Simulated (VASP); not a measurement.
# Mo: single point with PBEsol+D3(BJ)

Mo:

```xyz
1
Lattice="-1.5508 1.5508 1.5508 1.5508 -1.5508 1.5508 1.5508 1.5508 -1.5508" Properties=species:S:1:pos:R:3 pbc="T T T"
Mo    0.0000    0.0000    0.0000
```

```
Program             : VASP 6.6.1
Task                : single point
Functional          : PBEsol
Dispersion          : D3(BJ)
Potentials or basis : VASP PAW PBE potentials, release 64 (Mo_sv)
Cutoff              : 500 eV
k mesh              : 18 × 18 × 18
Occupations         : gaussian, width 0.1 eV
Spin                : no spin polarisation
```

* Pressure: 0.6 GPa
* Band gap on the k mesh: zero (bands 7 and 8 overlap by 5.75 eV)
* Dispersion energy per atom: -0.739 eV

Levels at points of the mesh, in eV from the Fermi level:
| k point | band 3 | band 4 | band 5 | band 6 | band 7 | band 8 | band 9 | band 10 | band 11 | band 12 |
| --- | --- | --- | --- | --- | --- | --- | --- | --- | --- | --- |
| (0.00, 0.00, 0.00) | -34.40 | -34.40 | -7.46 | -1.49 | -1.49 | -1.49 | 1.71 | 1.71 | 14.85 | 14.85 |
| (0.50, 0.00, 0.00) | -34.92 | -34.42 | -5.67 | -3.67 | 1.77 | 1.77 | 2.44 | 5.09 | 12.00 | 12.35 |
| (0.50, 0.50, 0.50) | -35.52 | -35.52 | -5.87 | -5.87 | 4.26 | 4.26 | 4.26 | 9.37 | 9.37 | 9.37 |

Run time: 56 s on 1 thread of Intel Xeon 8481C (shared host), peak memory 0.16 GiB.

Caveat: the PAW data sets were made with another functional, which shifts forces and pressure a little.
